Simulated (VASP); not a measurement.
# Ba16Ti16CuO48 (a cell with a defect) in VASP: single point with PBE

Aim: the single point of Ba16Ti16CuO48 (a cell with a defect) with PBE.

Program: VASP 6.6.1. These are calculated values, not measurements. Logs are shortened: lines on timing, memory, paths and dates and some standing lists are left out, and cuts for length are marked.

## Step 1: The cell of the first run

The cell holds a defect, 81 atoms: a = 11.587 Å, b = 11.587 Å, c = 11.270 Å, α = 60.90°, β = 60.90°, γ = 58.20°.

## Step 2: Single point, PBE

File INCAR:

```
  ALGO = Normal
  EDIFF = 1E-6
  ENCUT = 520
  GGA = PE
  GGA_COMPAT = F
  ISIF = 2
  ISMEAR = -1
  LASPH = T
  LCHARG = F
  LREAL = Auto
  LWAVE = F
  NBANDS = 372
  NELECT = 650.0
  NELM = 120
  PREC = Accurate
  SIGMA = 0.01
```

File KPOINTS:

```
Automatic mesh
0
Gamma
  1 1 1
  0.25 0.25 0.25
```

File POSCAR:

```
Ba16Ti16CuO48
1.0
    0.0000000000      7.9691230600      8.4107998800
    7.9691230600      0.0000000000      8.4107998800
    7.9691230600      7.9691230600      0.0000000000
Ba Ti O Cu
16 16 48 1
Direct
    0.1413981400      0.1479510200      0.1057661800
    0.3985522200      0.4011788000      0.3522018300
    0.1461755500      0.1489444700      0.6040224400
    0.3629804500      0.3728273100      0.8867538900
    0.1502207300      0.6478373200      0.1020565500
    0.3969031900      0.8993619900      0.3535202100
    0.1483771300      0.6480756400      0.6060764600
    0.3962650700      0.9008996200      0.8515626300
    0.6457833500      0.1504610200      0.1033761800
    0.8936001100      0.4027216200      0.3539414800
    0.6460951600      0.1491692800      0.6062238200
    0.8955592600      0.4021589300      0.8508611400
    0.6435596300      0.6513310200      0.1030886500
    0.9006286500      0.9031892100      0.3511745200
    0.6710794000      0.6779770300      0.5757193000
    0.9002812500      0.8997892900      0.8520924500
    0.0203183500      0.0344915200      0.4743451300
    0.2717371500      0.2744545100      0.2380153300
    0.0201361900      0.0337111400      0.9739742300
    0.2740858700      0.2762572200      0.7288498700
    0.0328919800      0.5283629000      0.4762022300
    0.2695919100      0.7843474100      0.2241261200
    0.0164485900      0.5297563600      0.9844797100
    0.2717010500      0.7844650600      0.7228573300
    0.5256506300      0.0354611800      0.4760402200
    0.7682455500      0.2858098900      0.2235729300
    0.5268780700      0.0230623700      0.9825407400
    0.7766367900      0.2794581900      0.7234509400
    0.5207632500      0.5333772500      0.4711775800
    0.7801655300      0.7825256700      0.2221997700
    0.5225873400      0.5341552100      0.9734054700
    0.7781693300      0.7812985100      0.7299714700
    0.1315696200      0.3886309100      0.1106339400
    0.3880143500      0.1387001200      0.3589694900
    0.1377277700      0.3893284100      0.3585990800
    0.3869133000      0.1343774300      0.1096634100
    0.1349525600      0.1351177100      0.3666707800
    0.3806196300      0.3796312600      0.1195027100
    0.1397383600      0.3903135200      0.6036421500
    0.3859140700      0.1387593300      0.8568104300
    0.1373812800      0.3869736000      0.8563179300
    0.3893052500      0.1403502300      0.6040605500
    0.1343934300      0.1344245300      0.8632946000
    0.3834662300      0.3819137800      0.6175852400
    0.1444487600      0.8856412700      0.1107995700
    0.3950398700      0.6349220700      0.3605767100
    0.1450088900      0.8856697300      0.3593813600
    0.3958387800      0.6350173700      0.1070051400
    0.1410992400      0.6344165300      0.3617214500
    0.3860682200      0.8828403600      0.1147830700
    0.1467598400      0.8845099200      0.6108680100
    0.3907628400      0.6295873700      0.8645486000
    0.1473001300      0.8836408000      0.8589505700
    0.3889046700      0.6326414700      0.6125252900
    0.1289279300      0.6315183100      0.8702428700
    0.3894560000      0.8811146100      0.6150291100
    0.6430009800      0.3878215400      0.1100182900
    0.8944544700      0.1364274800      0.3616904700
    0.6426904100      0.3874470300      0.3585556200
    0.8943649400      0.1361537500      0.1085698200
    0.6340556600      0.1414813100      0.3616928600
    0.8820078700      0.3872846900      0.1145255500
    0.6521721800      0.3767466800      0.6040731900
    0.8956005400      0.1343772500      0.8587919900
    0.6493976600      0.3779213200      0.8672360700
    0.8964524200      0.1340178800      0.6118518300
    0.6306003700      0.1337954600      0.8682971200
    0.8834954500      0.3861790300      0.6156943900
    0.6403235300      0.8891512500      0.1059163000
    0.8934781500      0.6448587400      0.3492650500
    0.6441134800      0.8958590500      0.3480773500
    0.8849543700      0.6414626000      0.1077835300
    0.6324090100      0.6355597700      0.3683648700
    0.8890170000      0.8874822000      0.1085697400
    0.6423147300      0.8991704000      0.6011545000
    0.8859167700      0.6406572100      0.8575003900
    0.6402261700      0.8893187900      0.8558577100
    0.8972855300      0.6425152200      0.6014881900
    0.6339602000      0.6370802500      0.8603407400
    0.8877947500      0.8863277800      0.6167153700
    0.5373248100      0.5082030900      0.7230816100
```

Potentials or basis: VASP PAW PBE potentials, release 64 (Ba_sv, Ti_sv, O, Cu).

Command:

```sh
$ cat potpaw_PBE.64/Ba_sv/POTCAR potpaw_PBE.64/Ti_sv/POTCAR potpaw_PBE.64/O/POTCAR potpaw_PBE.64/Cu/POTCAR > POTCAR
$ mpirun -np 1 vasp_std > vasp.out
```

OUTCAR:

```text
EDIFF = 1E-6
   ENCUT = 520
   GGA = PE
   ISIF = 2
   ISMEAR = -1
   LASPH = T
   LREAL = Auto
   NELECT = 650.0
   NELM = 120
   PREC = Accurate

 ion  position               nearest neighbor table
   1  0.141  0.148  0.106-  33 2.76  36 2.79  62 2.82  41 2.83  37 2.84  43 2.85  40 2.85  50 2.88
                            58 2.92  60 2.92  47 2.99  45 2.99  22 3.41  19 3.44  17 3.45  26 3.49
   2  0.399  0.401  0.352-  46 2.73  49 2.77  48 2.77  59 2.78  61 2.80  44 2.81  57 2.82  38 2.86
                            39 2.97  42 2.98  35 3.06  34 3.07  21 3.43  25 3.43  18 3.45  26 3.47
   3  0.146  0.149  0.604-  39 2.76  42 2.77  43 2.78  35 2.81  34 2.82  37 2.82  68 2.83  56 2.89
                            64 2.94  66 2.95  53 3.02  51 3.02  24 3.42  18 3.44  28 3.46  19 3.47
   4  0.363  0.373  0.887-  81 2.62  33 2.63  36 2.67  41 2.71  40 2.75  38 2.77  55 2.78  67 2.87
                            44 2.88  52 3.04  54 3.12  20 3.23  65 3.25  23 3.25  27 3.29  18 3.30
   5  0.150  0.648  0.102-  52 2.77  45 2.77  53 2.77  48 2.80  49 2.81  38 2.83  74 2.83  55 2.84
                            70 2.93  35 3.00  33 3.08  72 3.08  30 3.47  23 3.47  31 3.50  21 3.50
   6  0.397  0.899  0.354-  34 2.75  36 2.77  56 2.81  37 2.81  71 2.81  73 2.82  69 2.84  50 2.85
                            51 2.95  47 2.97  46 3.04  54 3.06  29 3.43  24 3.46  27 3.48  22 3.48
   7  0.148  0.648  0.606-  54 2.73  51 2.76  55 2.79  47 2.80  80 2.82  44 2.84  46 2.85  49 2.88
                            78 2.97  41 2.98  76 2.99  39 3.05  21 3.42  32 3.47  20 3.48  29 3.50
   8  0.396  0.901  0.852-  40 2.72  77 2.78  43 2.80  50 2.82  42 2.82  56 2.83  79 2.83  75 2.87
                            53 2.95  45 2.97  48 3.03  52 3.11  31 3.44  24 3.46  22 3.49  20 3.52
   9  0.646  0.150  0.103-  65 2.69  57 2.77  61 2.80  38 2.80  60 2.82  67 2.84  74 2.86  64 2.86
[... 15 lines left out ...]
  17  0.020  0.034  0.474-  37 1.81  66 1.90  58 1.91  51 2.11  47 2.11  80 2.36  10 3.45   1 3.45
                             3 3.47  14 3.51  11 3.52   6 3.53  16 3.54   7 3.62
  18  0.272  0.274  0.238-  38 1.81  35 1.89  34 1.90  33 2.15  36 2.15  37 2.32   4 3.30   3 3.44
                             2 3.45   5 3.50   9 3.51   6 3.52  10 3.55   1 3.65
  19  0.020  0.034  0.974-  43 1.81  60 1.90  64 1.92  45 2.09  53 2.12  74 2.33   1 3.44  12 3.45
                             3 3.47   9 3.51   8 3.52  16 3.52  14 3.54   5 3.62
  20  0.274  0.276  0.729-  44 1.81  41 1.91  40 1.92  39 2.08  42 2.09  43 2.37   4 3.23   7 3.48
                            11 3.49   8 3.52   2 3.53   1 3.54  12 3.55   3 3.56
  21  0.033  0.528  0.476-  49 1.80  39 1.89  78 1.92  35 2.07  70 2.13  15 3.39   7 3.42   2 3.43
                             5 3.50  14 3.51  12 3.52   3 3.57  10 3.63
  22  0.270  0.784  0.224-  50 1.81  47 1.90  45 1.91  46 2.10  48 2.13  49 2.34   1 3.41  14 3.46
                             6 3.48   8 3.49  13 3.50   5 3.55   7 3.58   2 3.59
  23  0.016  0.530  0.984-  55 1.80  72 1.88  33 1.94  76 2.06  41 2.17  62 2.33   4 3.25  10 3.47
                             5 3.47  16 3.47  13 3.50   7 3.55  12 3.58   1 3.58
  24  0.272  0.784  0.723-  56 1.81  53 1.89  51 1.90  52 2.10  54 2.11   3 3.42   6 3.46   8 3.46
                            16 3.49   7 3.54   5 3.56  15 3.77
  25  0.526  0.035  0.476-  61 1.81  42 1.88  75 1.94  34 2.05  71 2.14  15 3.35  11 3.41   2 3.43
                             9 3.49  14 3.51   8 3.53   3 3.57   6 3.64
  26  0.768  0.286  0.224-  62 1.81  59 1.90  57 1.92  58 2.12  60 2.12  61 2.34  13 3.43   2 3.47
[... 359 lines left out ...]
  Thomas-Fermi vector in A             =   2.511475
   LORBIT       =      0    0 simple, 1 ext, 2 COOP (PROOUT), +10 PAW based schemes
   GGA     = PE    functional components
   LHFCALC =     F    Hartree Fock is set to
   AEXX    =    0.0000 exact exchange contribution
   IVDW    =     0    specifies the selected vdW correction
   LEPSILON=     F    determine dielectric tensor
   LRPA    =     F    only Hartree local field effects (RPA)
 non-spin polarized calculation
  energy-cutoff  :      520.00
  volume of cell :     1068.29
 maximum number of plane-waves:     28757
 NGX is ok and might be reduce to    90

 number of electron     650.0000005 magnetization

 Free energy of the ion-electron system (eV)
  ---------------------------------------------------
  ext. energy  EPLUGINS =         0.00000000
  ---------------------------------------------------
  free energy    TOTEN  =      -645.12748313 eV

  energy without entropy =     -645.12748313  energy(sigma->0) =     -645.12748313

 E-fermi :   5.6349     XC(G=0): -11.0675

 val. band max:        5.3430246837   @ k =   0.2500   0.0000   0.0000
 cond. band min:       6.0811211439   @ k =   0.2500   0.0000   0.0000
 fundamental gap:      0.7380964602
 Fermi energy:         5.6349152314

 k-point     1 :       0.2500    0.2500    0.2500
  band No.  band energies     occupation
      1     -52.7257      2.00000
      2     -52.7040      2.00000
      3     -52.6866      2.00000
      4     -52.6839      2.00000
      5     -52.6816      2.00000
      6     -52.6803      2.00000
[... 1349 lines left out ...]
    336       6.8515      0.00000
    337       6.8941      0.00000
 [bands above 337 left out]

------------------------ aborting loop because EDIFF is reached ----------------------------------------

  FORCE on cell =-STRESS in cart. coord.  units (eV):
  Direction    XX          YY          ZZ          XY          YZ          ZX
  --------------------------------------------------------------------------------------
  -------------------------------------------------------------------------------------
  Total       25.1470099     22.3900289     29.3638860     -0.0787888      0.0247062      3.7337160
  in kB       37.7145190     33.5797049     44.0388276     -0.1181645      0.0370534      5.5996837
  external PRESSURE =      38.4443505 kB  Pullay stress =       0.0000000 kB

 VOLUME and BASIS-vectors are now :
 -----------------------------------------------------------------------------
  energy-cutoff  :      520.00
  volume of cell :     1068.29
      direct lattice vectors                 reciprocal lattice vectors
     0.000000000  7.969123060  8.410799880    -0.062742161  0.062742161  0.059447378
     7.969123060  0.000000000  8.410799880     0.062742161 -0.062742161  0.059447378
     7.969123060  7.969123060  0.000000000     0.062742161  0.062742161 -0.059447378

 POSITION                                       TOTAL-FORCE (eV/Angst)
 -----------------------------------------------------------------------------------
      2.02190      1.96968      2.43366        -0.031481      0.008097     -0.086941
      6.00378      5.98285      6.72638        -0.028902     -0.007056     -0.097995
      6.00049      5.97842      2.48220        -0.023955      0.002173     -0.091032
     10.03776      9.95929      6.18873        -0.057719     -0.010458      0.037611
      5.97600      2.01043      6.71231        -0.002553     -0.009747     -0.100752
      9.98437      5.98022     10.90263        -0.027535      0.006888     -0.094892
[... 73 lines left out ...]
     11.97794     11.98963     14.92179        -0.004117     -0.009248      0.124174
      9.81226     10.04433      8.79373        -0.009278      0.000855     -0.089218
 -----------------------------------------------------------------------------------
    total drift:                                0.000239      0.027601      0.051611

  FREE ENERGIE OF THE ION-ELECTRON SYSTEM (eV)
  ---------------------------------------------------
  free  energy   TOTEN  =      -645.1274831330 eV

  energy  without entropy=     -645.1274831330  energy(sigma->0) =     -645.12748313
```

Wall time 2.5 h (1 thread of Intel Xeon 8259CL, shared host); peak memory 1.9 GiB.

Results:

```yaml
Free_energy: -645.1275 eV
Largest_force: 0.199 eV/Å
```

Forces in eV/Å, atoms in the order of the input:
```
Ba  -0.031  0.008 -0.087
Ba  -0.029 -0.007 -0.098
Ba  -0.024  0.002 -0.091
Ba  -0.058 -0.010  0.038
Ba  -0.003 -0.010 -0.101
Ba  -0.028  0.007 -0.095
Ba  -0.033 -0.027 -0.090
Ba  -0.034  0.001 -0.096
Ba  -0.029  0.012 -0.092
Ba  -0.028  0.005 -0.091
Ba  -0.047 -0.013 -0.087
Ba  -0.032 -0.003 -0.100
Ba  -0.026  0.006 -0.093
Ba  -0.032 -0.007 -0.106
Ba  -0.026 -0.006 -0.096
Ba  -0.019 -0.004 -0.104
Ti  -0.080  0.055 -0.123
Ti  -0.102 -0.081 -0.150
Ti  -0.070  0.060 -0.129
Ti  -0.085 -0.066 -0.149
Ti  -0.072 -0.094 -0.135
Ti  -0.083  0.064 -0.136
Ti  -0.101 -0.062 -0.151
Ti  -0.081  0.062 -0.128
Ti  -0.103 -0.046 -0.124
Ti  -0.079  0.072 -0.135
Ti  -0.071 -0.081 -0.152
Ti  -0.018  0.016 -0.138
Ti  -0.048  0.082 -0.142
Ti  -0.087 -0.060 -0.120
Ti  -0.078  0.035 -0.133
Ti  -0.110 -0.094 -0.121
O    0.091  0.057  0.002
O    0.040  0.064  0.055
O    0.075  0.030  0.051
O    0.073  0.067  0.010
O    0.005 -0.006  0.135
O    0.018  0.007  0.132
O    0.034  0.077  0.045
O    0.010  0.066  0.031
O    0.082 -0.010  0.019
O    0.084  0.019  0.047
O    0.014  0.000  0.140
O    0.013 -0.003  0.128
O    0.018 -0.061  0.043
O    0.034 -0.059  0.042
O    0.073 -0.004  0.042
O    0.073 -0.016  0.042
O    0.022 -0.007  0.122
O    0.014 -0.005  0.144
O    0.028 -0.057  0.042
O   -0.004 -0.036  0.051
O    0.062 -0.019  0.039
O    0.052  0.019  0.055
O    0.010 -0.001  0.142
O    0.004 -0.006  0.127
O    0.014 -0.051  0.047
O    0.037 -0.060  0.045
O    0.060 -0.006  0.046
O    0.076 -0.033  0.041
O    0.000  0.017  0.125
O    0.007  0.001  0.136
O    0.025 -0.040  0.040
O    0.039 -0.044  0.046
O    0.034 -0.036  0.041
O    0.057 -0.029  0.045
O    0.001  0.003  0.135
O    0.008 -0.006  0.146
O    0.033  0.062  0.055
O   -0.021  0.059  0.083
O    0.071 -0.033  0.078
O    0.071  0.021  0.057
O    0.005  0.000  0.139
O    0.021  0.012  0.124
O    0.105  0.058  0.090
O    0.039  0.063  0.052
O    0.082  0.030  0.041
O    0.072  0.088  0.086
O    0.002  0.003  0.137
O   -0.004 -0.009  0.124
Cu  -0.009  0.001 -0.089
```

Caveat: the cell carries a net charge on a neutralising background, which shifts energy and pressure; the cell is charged against a uniform background, so pressure and absolute levels hang on convention; spin-orbit coupling is left out, which moves the levels of the heavy elements.
